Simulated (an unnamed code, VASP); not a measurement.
**Co: VASP beside the unnamed code**

```xyz
2
Lattice="2.4274 0.0000 0.0000 -1.2137 2.1022 0.0000 0.0000 0.0000 3.9230" Properties=species:S:1:pos:R:3 pbc="T T T"
Co    0.0000    1.4014    0.9808
Co    1.2137    0.7007    2.9423
```

Alike in both runs: task single point; functional LDA; k mesh 24 × 24 × 13; occupations fermi-dirac, width 0.05 eV; collinear spin.

```csv
,VASP,unnamed code
version,VASP 6.6.1,unnamed code
potentials or method,"VASP PAW LDA potentials, release 64 (Co)","plane waves (420 eV) with PAW, scalar-relativistic"
plane-wave cutoff (eV),520,420
valence electrons in the cell,18,34
```

The unnamed code gave:

* pressure (GPa): 0.1
* traceless stress, the component that is largest in VASP (GPa): -0.39
* net moment per atom (μB): 1.51
* size of the moment on the site where the two differ most (μB): 1.56

Task: What did VASP give for the same quantities?

Result: Pressure (GPa): -1.1; traceless stress, the component that is largest in VASP (GPa): -0.62; net moment per atom (μB): 1.49; size of the moment on the site where the two differ most (μB): 1.48.

The unnamed code warns that its potentials were made for another functional, while VASP's fit it. LDA's correlation is that of Perdew and Zunger in VASP and of Perdew and Wang (1992) in the unnamed code. Site moments also hang on the region over which each program counts them. VASP's potentials hold 18 valence electrons a cell and the unnamed code's 34, so a difference there can come from the potentials and not from the codes.

Run times:

|  | VASP | unnamed code |
| --- | --- | --- |
| wall time | not given | 16 s |
| run on | 1 core | 2 threads |
| processor | Intel Xeon 6975P-C (Granite Rapids) | Arm Neoverse V1 |
| launch command | `mpirun -np 1 vasp_std > vasp.out` | `dft run input.yaml --threads 2 --pin off --max-ram 5120MiB --backend cpu --events-out ev --progress --plain --runs-dir out` |

Each run was timed once on a host shared with other jobs, which can slow it. A run may also have computed things that aren't shown. The unnamed code was a development build. These times show the scale of the cost.
